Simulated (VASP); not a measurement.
**Nd: single point with PBE**

Nd:

```
Nd
1.0
     3.68750    0.00000    0.00000
    -1.84375    3.19347    0.00000
     0.00000    0.00000    5.84961
Nd
2
Direct
  0.33333 0.66667 0.75000
  0.66667 0.33333 0.25000
```

```json
{
  "Program": "VASP 6.6.1",
  "Task": "single point",
  "Functional": "PBE",
  "Potentials or basis": "VASP PAW PBE potentials, release 64 (Nd)",
  "Cutoff": "520 eV",
  "k mesh": "14 × 14 × 8",
  "Occupations": "gaussian, width 0.05 eV",
  "Spin": "collinear spin, ferromagnetic start",
  "Starting moments": "[3.0, 3.0] μB"
}
```

| Item | Value |
| --- | --- |
| Pressure | 0.0 GPa |
| Net moment | 8.22 μB per cell |
| Site moments | Nd +3.36 μB |
| Valence electrons inside the program's atomic spheres | Nd 11.21 |

Levels at points of the mesh, in eV from the Fermi level:
Spin up:
| k point | band 16 | band 17 | band 18 | band 19 | band 20 | band 21 |
| --- | --- | --- | --- | --- | --- | --- |
| (0.00, 0.00, 0.00) | -0.30 | 0.01 | 0.12 | 0.12 | 0.17 | 0.18 |
| (0.50, 0.00, 0.00) | -0.41 | -0.23 | 0.03 | 0.14 | 0.27 | 0.32 |
| (0.00, 0.00, 0.50) | -0.31 | -0.04 | -0.04 | 0.22 | 0.22 | 0.22 |
| (0.50, 0.00, 0.50) | -0.44 | -0.42 | -0.42 | 0.20 | 0.20 | 0.33 |
Spin down:
```csv
k point,band 8,band 9,band 10,band 11,band 12,band 13
"(0.00, 0.00, 0.00)",-16.60,-3.14,-1.04,1.55,1.77,1.80
"(0.50, 0.00, 0.00)",-16.87,-0.80,-0.51,-0.45,1.62,1.71
"(0.00, 0.00, 0.50)",-16.83,-1.62,-1.62,1.29,1.29,1.77
"(0.50, 0.00, 0.50)",-16.95,-1.05,-1.05,0.61,0.61,1.80
```

Wall time 18 min on 1 thread of Intel Xeon 8481C, on a shared host, peak memory 0.45 GiB.

Caveat: the magnetic or orbital state may not be the lowest; spin-orbit coupling is left out, which moves the levels of the heavy elements; semilocal functionals describe open f shells poorly, which spoils levels, moments and volumes. The state reached can hang on the start; a lower one may exist.
